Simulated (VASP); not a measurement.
Runs of VASP 6.6.1 on HfB. The structure is that of space group Fm-3m (No. 225), or close to it. The cells are those of the table. 

```tsv
task	level	cell	k mesh	gap on the mesh (eV)	pressure (GPa)
single point	PBEsol	a = 3.267 Å, angles 60.0°, 2 atoms	6 × 6 × 6	none	24.6
single point	PBEsol	a = 3.385 Å, angles 60.0°, 2 atoms	8 × 8 × 8	none	0.4
relaxation of cell and atoms	PBEsol	relaxed from a = 3.385 Å, angles 60.0°, 2 atoms	16 × 16 × 16	none	0.0
single point	PBEsol+D4	a = 3.385 Å, angles 60.0°, 2 atoms	16 × 16 × 16	none	(a)
```

Alike in all rows: potentials or basis VASP PAW PBE potentials, release 64 (Hf_pv, B); no spin polarisation; cutoff (eV) 500; smearing gaussian 0.1 eV.

Question: Fill in the values left out.

Answer: (a) -1.7.

Caveats: some runs use coarse meshes; the PAW data sets were made with another functional, which shifts forces and pressure a little; spin-orbit coupling is left out, which moves the levels of the heavy elements; an odd number of electrons without spin polarisation forces a metal; a magnetic or distorted state may lie lower.

A k mesh can miss the band edges, and the runs leave out spin-orbit coupling on Hf.

A gap of «none» marks levels without a gap at the run's occupations.

Wall times with 2 atoms in the input: PBEsol single point (2 runs), 4.8 to 14 s each; PBEsol+D4 single point, 57 s; PBEsol cell relaxation, 2.1 min. They ran on one MPI rank of AMD EPYC (Zen 3) or Intel Xeon 8481C. Launch command: `mpirun -np 1 vasp_std > vasp.out`. Each time covers all that its run computed. The hosts were shared, so the times are rough.
